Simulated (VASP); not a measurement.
**CuO: single point with PBE**

CuO:

```
Cu O
1.0
     0.00000   -2.11656   -2.20122
    -2.11656    0.00000   -2.20122
     2.11656    2.11656   -4.40244
Cu O
2 2
Direct
  0.50005 0.50009 0.49969
  0.00005 0.00009 0.99969
  0.74995 0.74991 0.75031
  0.24995 0.24991 0.25031
```

```json
{
  "Program": "VASP 6.6.1",
  "Task": "single point",
  "Functional": "PBE",
  "Potentials or basis": "VASP PAW PBE potentials, release 64 (Cu_sv_GW, O)",
  "Cutoff": "820 eV",
  "k mesh": "9 × 9 × 5",
  "Occupations": "fermi-dirac, width 0.05 eV",
  "Spin": "no spin polarisation",
  "Dipole correction": "no",
  "Further INCAR settings": "ALGO = Normal; EDIFF = 1e-06; NBANDS = 33"
}
```

- Pressure: -5.7 GPa
- Largest force: 0.014 eV/Å
- Band gap on the k mesh: zero (bands 25 and 26 overlap by 0.91 eV)

Forces in eV/Å, atoms in the order of the input:
```
Cu   0.009  0.008 -0.007
Cu   0.009  0.008 -0.007
O   -0.009 -0.008  0.007
O   -0.009 -0.008  0.007
```

Stress tensor (GPa, compression positive):
```
-5.66 -0.03  0.07
-0.03 -5.66  0.07
 0.07  0.07 -5.88
```

Levels at points of the mesh, in eV from the Fermi level:
```
           k point  band 23  band 24  band 25  band 26  band 27  band 28
(0.00, 0.00, 0.00)    -1.75    -1.36     0.57     0.80     1.21     5.62
```

Run time: 5.5 min on 1 thread of Intel(R) Xeon(R) 6975P-C (Granite Rapids), on a shared host, peak memory 0.58 GiB.

Caveat: the cell stands under tension; semilocal functionals often make such compounds metallic where correlation or magnetic order opens a gap, which also shifts bond lengths. With open d or f shells a metallic result of PBE can be an artefact of self-interaction; +U or a hybrid may open a gap.
